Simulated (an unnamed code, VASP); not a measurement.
**One calculation of Rh, two programs**

```
Rh
1.0
     2.68874    0.00000    0.00000
    -1.34437    2.32851    0.00000
     0.00000    0.00000    4.32902
Rh
2
Direct
  0.66667 0.33333 0.75693
  0.33333 0.66667 0.24307
```

Change from the starting cell: mode 6 (253.4 1/cm) frozen in, largest displacement +0.030 Å.

Alike in both runs: task single point; functional PBEsol; k mesh 24 × 24 × 14; occupations gaussian, width 0.15 eV; no spin polarisation.

|  | VASP | unnamed code |
| --- | --- | --- |
| version | VASP 6.6.1 | unnamed code |
| potentials or method | VASP PAW PBE potentials, release 64 (Rh_pv) | scalar-relativistic, plane waves, PAW |
| plane-wave cutoff (eV) | 520 | 420 |
| valence electrons in the cell | 30 | 34 |

The unnamed code gave:

| Property | Result |
| --- | --- |
| gap on the k mesh at the Fermi level (eV) | none |
| pressure (GPa) | 0.7 |
| traceless stress, the component that is largest in VASP (GPa) | 0.77 |
| rms of the force components (eV/Å) | 0.422 |

**Question.** Which values does VASP return?

**Answer.** gap on the k mesh at the Fermi level (eV): none; pressure (GPa): 0.6; traceless stress, the component that is largest in VASP (GPa): 0.78; rms of the force components (eV/Å): 0.422.

VASP's potentials were made for PBE, not for PBEsol. Atom by atom the forces differ by 0.001 eV/Å (rms over components). A gap of «none» marks a metal or a gap that the smearing closes. VASP's potentials hold 30 valence electrons a cell and the unnamed code's 34, so a difference there can come from the potentials and not from the codes.

Cost of the runs:

|  | VASP | unnamed code |
| --- | --- | --- |
| wall time | not given | 8 s |
| run on | 1 core | 2 threads |
| processor | Intel Xeon 6975P-C (Granite Rapids) | Arm Neoverse V2 |
| launch command | `mpirun -np 1 vasp_std > vasp.out` | `dft run input.yaml --threads 2 --pin off --max-ram 5120MiB --backend cpu --events-out ev --progress --plain --runs-dir out` |

Each run was timed once on a host shared with other jobs, which can slow it. A time includes anything else that the run computed. The unnamed code was a development build.
